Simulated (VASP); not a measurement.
Input of a VASP 6.6.1 run:

File INCAR:

```
SYSTEM = Ni
  ALGO = Normal
  EDIFF = 1E-6
  ENCUT = 600
  GGA = PE
  GGA_COMPAT = .FALSE.
  ISIF = 2
  ISMEAR = -1
  ISPIN = 2
  LASPH = .TRUE.
  LCHARG = .TRUE.
  LELF = .TRUE.
  LMAXMIX = 4
  LORBIT = 11
  LREAL = .FALSE.
  LVHAR = .TRUE.
  LWAVE = .FALSE.
  MAGMOM = 2
  NBANDS = 15
  NELM = 200
  PREC = Accurate
  SIGMA = 5E-4
```

Contents of KPOINTS:

```
k-points
0
G
  12 12 12
  0 0 0
```

Contents of POSCAR:

```
Ni
1.0
    0.0000000000      1.7815000000      1.7815000000
    1.7815000000      0.0000000000      1.7815000000
    1.7815000000      1.7815000000      0.0000000000
Ni
1
Direct
    0.0000000000      0.0000000000      0.0000000000
```

Potentials or basis: VASP PAW PBE potentials, release 64 (Ni).

Launch:

```bash
$ cat potpaw_PBE.64/Ni/POTCAR > POTCAR
$ mpirun -np 1 vasp_std > vasp.out
```

Q: Estimate the pressure.

A: -6.5 GPa.

Q: Predict the net moment.

A: 0.69 μB per cell.

Q: Predict the site moments.

A: Ni +0.71 μB.

Caveat: the cell stands under tension.

Time and hardware: the PBE single point behind this took 28 s (wall time) on one MPI rank of Intel Xeon 8481C. The host was shared, so the time is rough.
